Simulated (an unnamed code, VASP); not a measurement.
Two plane-wave programs on Lu3Hf2F

INCAR

```
SYSTEM = Lu3Hf2F
PREC = Accurate
ENCUT = 600
EDIFF = 1E-7
ISMEAR = 0
SIGMA = 0.1
LREAL = .FALSE.
LASPH = .TRUE.
NELM = 100
ALGO = Normal
ISIF = 3
LWAVE = .FALSE.
LCHARG = .FALSE.
GGA = PE
IBRION = 2
NSW = 90
EDIFFG = -0.04
```

File KPOINTS:

```
regular mesh
0
G
  6 6 4
  0 0 0
```

POSCAR

```
Lu3Hf2F
1.0
    5.7497132700      0.0000000000      0.0000000000
   -2.8748566400      4.9793977600      0.0000000000
    0.0000000000      0.0000000000      4.3704399100
Lu Hf F
3 2 1
Direct
    0.5000000000      0.5000000000      0.5000000000
    0.5000000000      0.0000000000      0.5000000000
    0.0000000000      0.5000000000      0.5000000000
    0.6666666700      0.3333333300      0.0000000000
    0.3333333300      0.6666666700      0.0000000000
    0.0000000000      0.0000000000      0.0000000000
```

Input for the unnamed code:

```yaml
crystal:
  lattice:
    - [5.74971327, 0.0, 0.0]
    - [-2.87485664, 4.97939776, 0.0]
    - [0.0, 0.0, 4.37043991]
  atoms:
    - { symbol: Lu, position: [0.5, 0.5, 0.5] }
    - { symbol: Lu, position: [0.5, 0.0, 0.5] }
    - { symbol: Lu, position: [0.0, 0.5, 0.5] }
    - { symbol: Hf, position: [0.66666667, 0.33333333, 0.0] }
    - { symbol: Hf, position: [0.33333333, 0.66666667, 0.0] }
    - { symbol: F, position: [0.0, 0.0, 0.0] }
basis:
  ecutwfc: 420
kpoints:
  mp_grid: { grid: [6, 6, 4] }
hamiltonian:
  xc: pbe
scf:
  occupations: { method: gaussian, width: 0.1 }
  lower_state_search: "off"
output:
  forces: true
  stress: true
  eigenvalues: true
relax:
  adjacent_minimum: "off"
  f_tol: 0.04
  max_steps: 70
  cell: { stress_tol: 0.4 }
```

Change from the starting cell: species swapped into the EuAl2Ag3 type (P6/mmm, No. 191).

Alike in both runs: task relaxation of cell and atoms; functional PBE; k mesh 6 × 6 × 4; occupations gaussian, width 0.1 eV; no spin polarisation.

|  | VASP | unnamed code |
| --- | --- | --- |
| version | VASP 6.6.1 | unnamed code |
| potentials or method | VASP PAW PBE potentials, release 64 (Lu, Hf_pv, F), cutoff 600 eV | scalar-relativistic, plane waves, PAW |
| valence electrons in the cell | 102 | 134 |

The unnamed code gave:

* gap on the k mesh at the Fermi level, each at its own relaxed structure (eV): none
* relaxed volume (Å³/atom): 28.69
* relaxed length of the cell vector where the two differ most in proportion (Å): 5.371

Q: What did VASP give for the same quantities?

A: gap on the k mesh at the Fermi level, each at its own relaxed structure (eV): none; relaxed volume (Å³/atom): 28.58; relaxed length of the cell vector where the two differ most in proportion (Å): 5.344.

A gap of «none» marks a metal or a gap that the smearing closes. VASP's potentials hold 102 valence electrons a cell and the unnamed code's 134, so a difference there can come from the potentials and not from the codes.

Spin-orbit coupling is off throughout. Noted on VASP's run: the volume moved by over 15 %.

How long it took:

|  | unnamed code | VASP |
| --- | --- | --- |
| wall time | 9.1 min | not given |
| run on | 1 thread | 1 core |
| processor | Intel Xeon at 2.5 GHz (Skylake/Cascade Lake) | AMD EPYC 9R45 (Zen 5) |
| launch command | `dft run input.yaml --threads 1 --pin off --max-ram 2560MiB --backend cpu --events-out ev --progress --plain --runs-dir out` | `mpirun -np 1 vasp_std > vasp.out` |

Each run was timed once on a shared host, so it is rough. The unnamed code's time covers its whole relaxation, of 9 steps. The unnamed code was a development build. These times show the scale of the cost.
